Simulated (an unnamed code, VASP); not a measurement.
**One calculation of HfC, two programs**

INCAR

```
SYSTEM = HfC
PREC     = Accurate       ! precision mode
ENCUT    = 600            ! plane-wave cutoff, eV
EDIFF    = 1E-7           ! SCF threshold, eV
ISMEAR   = -1             ! smearing method
SIGMA    = 0.1            ! smearing width, eV
LREAL    = .FALSE.        ! projectors in reciprocal space
LASPH    = .TRUE.         ! aspherical terms in the spheres
NELM     = 100            ! most SCF steps
ALGO     = Normal         ! electronic algorithm
ISIF     = 3              ! what is computed and relaxed
LWAVE    = .FALSE.        ! write WAVECAR
LCHARG   = .FALSE.        ! write CHGCAR
GGA      = PE             ! functional
IBRION   = 2              ! ionic algorithm
NSW      = 60             ! ionic steps
EDIFFG   = -0.005         ! ionic threshold
```

KPOINTS

```
Automatic mesh
0
G
  16 16 16
  0 0 0
```

POSCAR

```
HfC
1.0
    0.0000000000      2.1586006647      2.1586006647
    2.1586006647      0.0000000000      2.1586006647
    2.1586006647      2.1586006647      0.0000000000
Hf C
1 1
Direct
    0.0000000000      0.0000000000      0.0000000000
    0.5000000000      0.5000000000      0.5000000000
```

Input for the unnamed code:

```yaml
crystal:
  lattice:
    - [0.0, 2.1586006647, 2.1586006647]
    - [2.1586006647, 0.0, 2.1586006647]
    - [2.1586006647, 2.1586006647, 0.0]
  atoms:
    - { symbol: Hf, position: [0.0, 0.0, 0.0] }
    - { symbol: C, position: [0.5, 0.5, 0.5] }
kpoints:
  mp_grid: { grid: [16, 16, 16] }
scf:
  occupations: { method: fermi_dirac, width: 0.1 }
hamiltonian:
  xc: pbe
  pseudopotentials: { kind: paw }
output:
  forces: true
  stress: true
relax:
  f_tol: 0.005
  max_steps: 40
  cell: {}
```

Alike in both runs: task relaxation of cell and atoms; functional PBE; k mesh 16 × 16 × 16; occupations fermi-dirac, width 0.1 eV; no spin polarisation.

|  | VASP | unnamed code |
| --- | --- | --- |
| version | VASP 6.6.1 | unnamed code |
| potentials or method | VASP PAW PBE potentials, release 64 (Hf_pv, C) | PAW with the unnamed code's default frozen-core files, scalar-relativistic |
| plane-wave cutoff (eV) | 600 | 420 |
| valence electrons in the cell | 14 | 30 |

```csv
,VASP,unnamed code,unnamed code less VASP
relaxed volume (Å³/atom),12.54,12.58,+0.034
relaxed length of the cell vector where the two differ most in proportion (Å),3.286,3.289,+0.0029
```

VASP's potentials hold 14 valence electrons a cell and the unnamed code's 30, so a difference there can come from the potentials and not from the codes.

Spin-orbit coupling is off throughout. Noted on VASP's run: the volume moved by over 15 %.

Cost of the runs:

- unnamed code: 33 s of wall time on 1 thread of an Arm Neoverse V1, started by `dft run input.yaml --threads 1 --pin off --max-ram 3584MiB --backend cpu --events-out ev --progress --plain --runs-dir out`.

Each time is that of a single run on a host shared with other jobs, which can slow it. The unnamed code's time covers its whole relaxation, of 8 steps. The unnamed code was a development build. These times show the scale of the cost.
